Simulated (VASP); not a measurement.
# B8N7 (a cell with a defect) in VASP: a series of runs, part 2 of 2

VASP 6.6.1. The steps go on from the part before.

## Step 4: Single point, PBE

Contents of INCAR:

```
PREC = Accurate
ENCUT = 520
EDIFF = 1E-7
ISMEAR = 0
SIGMA = 0.05
LREAL = Auto
LASPH = True
NELM = 60
ALGO = Normal
ISIF = 2
LWAVE = False
LCHARG = True
GGA = PE
LELF = True
LVHAR = True
NBANDS = 42
NELECT = 56.0
```

Contents of KPOINTS:

```
regular mesh
0
Gamma
  6 6 6
```

Contents of POSCAR:

```
B8N7
1.0
   -1.2770455854     -2.2119078376     -4.2240394007
   -1.2770455854     -2.2119078376      4.2240394007
   -2.5540911709      4.4238156750      0.0000000000
B N
8 7
Direct
    0.6667526990      0.6665806343      0.8333333333
    0.6667526990      0.6665806343      0.3333333333
    0.1667526990      0.1665806343      0.8333333333
    0.1667526990      0.1665806343      0.3333333333
    0.0834193657      0.5832473010      0.1666666667
    0.0834193657      0.5832473010      0.6666666667
    0.5834193657      0.0832473010      0.1666666667
    0.5834193657      0.0832473010      0.6666666667
    0.8145220241      0.4396940888      0.6260540282
    0.3540806343      0.9792526990      0.8333333333
    0.3540806343      0.9792526990      0.3333333333
    0.2707473010      0.3959193657      0.1666666667
    0.2707473010      0.3959193657      0.6666666667
    0.7707473010      0.8959193657      0.1666666667
    0.7707473010      0.8959193657      0.6666666667
```

Started as:

```
> cat potpaw_PBE.64/B/POTCAR potpaw_PBE.64/N/POTCAR > POTCAR
> mpirun -np 1 vasp_std > vasp.out
```

Wall time 47 min (1 thread of Intel Xeon 8259CL, shared host); peak memory 0.43 GiB.

The run converged. Its results:

```yaml
Free_energy: -137.3356 eV
Largest_force: 29.421 eV/Å
```

Forces in eV/Å, atoms in the order of the input:
```
B     1.748  -1.490   2.568
B    -0.896   0.343   4.710
B     0.668   0.035   0.650
B    -0.297   0.415   0.368
B    -2.975  -1.805  -3.386
B   -16.968 -18.044 -15.877
B     3.352   1.795  -1.638
B     2.170  -0.756  -1.219
N    12.186  21.009  13.891
N    -2.482  -1.758   0.903
N     4.159   1.507   1.034
N     0.600   0.304   0.982
N    -0.511  -0.753  -0.952
N    -0.365  -0.118  -1.901
N    -0.389  -0.685  -0.132
```

Levels at points of the mesh, in eV from the Fermi level:
```
           k point  band 25  band 26  band 27  band 28  band 29  band 30  band 31  band 32
(0.00, 0.00, 0.00)    -1.37    -0.62    -0.01     0.21     0.70     3.72     4.07     5.59
(0.50, 0.00, 0.00)    -1.53    -1.33    -0.76    -0.42    -0.23     2.23     3.81     4.83
(0.00, 0.50, 0.50)    -1.61    -1.44    -0.90    -0.84     0.45     2.24     3.95     4.78
(0.00, 0.50, 0.00)    -1.54    -1.25    -1.07    -0.64    -0.34     2.10     4.19     4.56
(0.50, 0.00, 0.50)    -1.69    -1.61    -1.13    -0.26     0.41     2.29     4.07     4.73
(0.50, 0.50, 0.00)    -1.52    -1.04    -0.11    -0.06     0.39     3.10     3.79     5.28
(0.00, 0.00, 0.50)    -1.61    -1.47    -0.97     0.30     0.77     2.20     4.78     5.01
(0.50, 0.50, 0.50)    -2.22    -1.77    -1.58    -1.20     1.15     1.73     3.15     4.35
```

Caveat: the cell carries a net charge on a neutralising background, which shifts energy and pressure; the cell differs from its parent crystal (atoms taken out, atom 9 moved 0.625 of the way to it and +0.175 Å across, host rigid); the cell is charged against a uniform background, so pressure and absolute levels hang on convention.

## Step 5: Single point, PBE

Contents of INCAR:

```
SYSTEM = B8N7
  ALGO = Normal
  EDIFF = 1E-6
  ENCUT = 520
  GGA = PE
  ISIF = 2
  ISMEAR = 0
  LASPH = .True.
  LCHARG = .True.
  LELF = .True.
  LREAL = Auto
  LVHAR = .True.
  LWAVE = .False.
  NBANDS = 42
  NELECT = 56.0
  NELM = 100
  PREC = Accurate
  SIGMA = 0.05
```

Contents of KPOINTS:

```
k-points
0
Gamma
  6 6 6
  0 0 0
```

POSCAR, as its differences from that of step 4:

```diff
@@ -16,3 +16,3 @@
     0.5834193657      0.0832473010      0.6666666667
-    0.8145220241      0.4396940888      0.6260540282
+    0.8145220241      0.4396940888      0.6885540282
     0.3540806343      0.9792526990      0.8333333333
```

Potentials or basis: VASP PAW PBE potentials, release 64 (B, N).

Started as:

```
> cat potpaw_PBE.64/B/POTCAR potpaw_PBE.64/N/POTCAR > POTCAR
> mpirun -np 1 vasp_std > vasp.out
```

OUTCAR:

```text
SYSTEM = B8N7
   EDIFF = 1E-6
   ENCUT = 520
   GGA = PE
   ISIF = 2
   ISMEAR = 0
   LASPH = .True.
   LREAL = Auto
   NELECT = 56.0
   NELM = 100
   PREC = Accurate

 ion  position               nearest neighbor table
   1  0.667  0.667  0.833-  15 1.57  13 1.57  14 1.57   9 1.72
   2  0.667  0.667  0.333-  14 1.57  12 1.57  15 1.57
   3  0.167  0.167  0.833-  13 1.57  15 1.57  12 1.57  10 1.58
   4  0.167  0.167  0.333-  12 1.57  14 1.57  13 1.57  11 1.58
   5  0.083  0.583  0.167-  11 1.57  12 1.58
   6  0.083  0.583  0.667-   9 1.23  10 1.57  13 1.58
   7  0.583  0.083  0.167-  11 1.57  10 1.57  14 1.58
   8  0.583  0.083  0.667-   9 1.54  10 1.57  11 1.57  15 1.58
   9  0.815  0.440  0.689-   6 1.23   8 1.54   1 1.72
  10  0.354  0.979  0.833-   8 1.57   6 1.57   7 1.57   3 1.58
  11  0.354  0.979  0.333-   7 1.57   5 1.57   8 1.57   4 1.58
  12  0.271  0.396  0.167-   4 1.57   2 1.57   3 1.57   5 1.58
[... 1257 lines left out ...]
 [bands above 40 left out]

------------------------ aborting loop because EDIFF is reached ----------------------------------------

  FORCE on cell =-STRESS in cart. coord.  units (eV):
  Direction    XX          YY          ZZ          XY          YZ          ZX
  --------------------------------------------------------------------------------------
  -------------------------------------------------------------------------------------
  Total      -29.8602341    -27.1512607    -34.5782508      4.3994175      3.0879338      3.8316995
  in kB     -501.2015620   -455.7316675   -580.3930825     73.8438598     51.8307134     64.3147589
  external PRESSURE =    -512.4421040 kB  Pullay stress =       0.0000000 kB

 VOLUME and BASIS-vectors are now :
 -----------------------------------------------------------------------------
  energy-cutoff  :      520.00
  volume of cell :       95.45
      direct lattice vectors                 reciprocal lattice vectors
    -1.277045585 -2.211907838 -4.224039401    -0.195764351 -0.113024601 -0.118370108
    -1.277045585 -2.211907838  4.224039401    -0.195764351 -0.113024601  0.118370108
    -2.554091171  4.423815675  0.000000000    -0.195764351  0.113024601  0.000000000

 POSITION                                       TOTAL-FORCE (eV/Angst)
 -----------------------------------------------------------------------------------
     -3.83114      0.73730     -0.00073         1.616612     -1.564341      0.997165
     -2.55409     -1.47461     -0.00073        -0.669515      0.030094      4.458709
     -2.55409      2.94921     -0.00073         0.538533      0.091943      0.277977
     -1.27705      0.73730     -0.00073        -0.247647      0.239317      0.014713
     -1.27705     -0.73730      2.11129        -2.568917     -2.294242     -2.633491
     -2.55409      1.47461      2.11129        -6.098744     -8.126693     -6.824699
     -1.27705     -0.73730     -2.11275         3.670894      1.647245     -1.478243
     -2.55409      1.47461     -2.11275         1.799592     -0.450326     -1.028475
     -3.36032      0.27183     -1.58329         0.002169     11.966628      5.885096
     -3.83114      0.73730      2.64075        -1.472427     -1.480372      0.685611
     -2.55409     -1.47461      2.64075         3.354635      0.737600      0.871311
     -1.27705     -0.73730      0.52873         0.410832      0.369451      0.699547
     -2.55409      1.47461      0.52873         0.056542     -0.616837      0.089371
     -2.55409     -2.94921      0.52873        -0.410050      0.025592     -1.400548
     -3.83114     -0.73730      0.52873         0.017491     -0.575061     -0.614044
 -----------------------------------------------------------------------------------
    total drift:                               -0.001451      0.000809      0.003843

  FREE ENERGIE OF THE ION-ELECTRON SYSTEM (eV)
  ---------------------------------------------------
  free  energy   TOTEN  =      -141.1973708556 eV

  energy  without entropy=     -141.1935003938  energy(sigma->0) =     -141.19543562
```

stdout:

```text
POSCAR found type information on POSCAR B N
 POSCAR found :  2 types and      15 ions
 scaLAPACK will be used
 LDA part: xc-table for (Slater+PW92), standard interpolation
 POSCAR, INCAR and KPOINTS ok, starting setup
 FFT: planning ... GRIDC
 FFT: planning ... GRID_SOFT
 FFT: planning ... GRID
 WAVECAR not read
 entering main loop
 the old and the new charge density differ
 old charge density:    59.00000 new   56.00000
    0.189E+01
```

It took 35 min on 1 thread of Intel Xeon 8259CL, shared host; peak memory 0.39 GiB.

What came out:

* Free energy: -141.1974 eV
* Largest force: 13.335 eV/Å

Forces in eV/Å, atoms in the order of the input:
```
B    1.617 -1.564  0.997
B   -0.670  0.030  4.459
B    0.539  0.092  0.278
B   -0.248  0.239  0.015
B   -2.569 -2.294 -2.633
B   -6.099 -8.127 -6.825
B    3.671  1.647 -1.478
B    1.800 -0.450 -1.028
N    0.002 11.967  5.885
N   -1.472 -1.480  0.686
N    3.355  0.738  0.871
N    0.411  0.369  0.700
N    0.057 -0.617  0.089
N   -0.410  0.026 -1.401
N    0.017 -0.575 -0.614
```

Levels at points of the mesh, in eV from the Fermi level:
```
           k point  band 25  band 26  band 27  band 28  band 29  band 30  band 31  band 32
(0.00, 0.00, 0.00)    -1.20    -0.71     0.20     0.41     0.53     4.59     5.08     6.27
(0.50, 0.00, 0.00)    -1.41    -1.04    -0.66    -0.39    -0.05     2.91     4.52     5.70
(0.00, 0.50, 0.50)    -1.43    -1.20    -0.91    -0.41     0.45     2.67     4.63     5.02
(0.00, 0.50, 0.00)    -1.38    -1.04    -0.93    -0.38    -0.14     2.86     4.67     5.61
(0.50, 0.00, 0.50)    -1.44    -1.31    -0.57    -0.43     0.38     2.55     4.80     5.11
(0.50, 0.50, 0.00)    -1.20    -0.71     0.06     0.10     0.34     3.29     4.74     5.88
(0.00, 0.00, 0.50)    -1.33    -1.23    -0.57     0.37     0.49     2.94     5.32     5.49
(0.50, 0.50, 0.50)    -2.11    -1.83    -1.57    -1.10     0.81     2.70     3.62     4.76
```

Caveat: the cell carries a net charge on a neutralising background, which shifts energy and pressure; the cell differs from its parent crystal (atoms taken out, atom 9 moved 0.750 of the way to it and +0.175 Å across, host rigid); the cell is charged against a uniform background, so pressure and absolute levels hang on convention.
